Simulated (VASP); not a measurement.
Wanted: the native input for a VASP 6.6.1 run.

```yaml
Task: single point
Functional: LDA
Potentials_or_basis: VASP PAW LDA potentials, release 64 (Os)
Cutoff: 600 eV
k_mesh: 17 × 17 × 17
Occupations: fermi-dirac, width 0.1 eV
Spin: no spin polarisation
Dipole_correction: no
Further_INCAR_settings: ALGO = Normal; EDIFF = 1e-06; NBANDS = 10
```

The structure of Os lies in POSCAR:

```
Os
1.0
    0.0000000000      1.8886492655      1.8886492655
    1.8886492655      0.0000000000      1.8886492655
    1.8886492655      1.8886492655      0.0000000000
Os
1
Direct
    0.0000000000      0.0000000000      0.0000000000
```

This isn't the form of Os at room conditions, which is hcp.

These files were run (other wordings do the same):

INCAR

```
SYSTEM = Os
PREC = Accurate
ENCUT = 600
EDIFF = 1E-6
ISMEAR = -1
SIGMA = 0.1
LREAL = .FALSE.
LASPH = .TRUE.
NELM = 120
ALGO = Normal
ISIF = 2
LWAVE = .FALSE.
LCHARG = .FALSE.
GGA = CA
NBANDS = 10
GGA_COMPAT = .FALSE.
```

KPOINTS

```
Automatic mesh
0
G
  17 17 17
  0 0 0
```

Potentials or basis: VASP PAW LDA potentials, release 64 (Os).

Run with:

```bash
$ cat potpaw_LDA.64/Os/POTCAR > POTCAR
$ mpirun -np 1 vasp_std > vasp.out
```

It gave:

The pressure is 11.1 GPa and the band gap on the k mesh is zero (bands 4 and 5 overlap by 4.20 eV).

Caveat: the cell stands under pressure; spin-orbit coupling is left out, which moves the levels of the heavy elements.

It took 14 s on 1 thread of Intel Xeon 8481C, with other jobs on the host, peak memory 0.15 GiB.
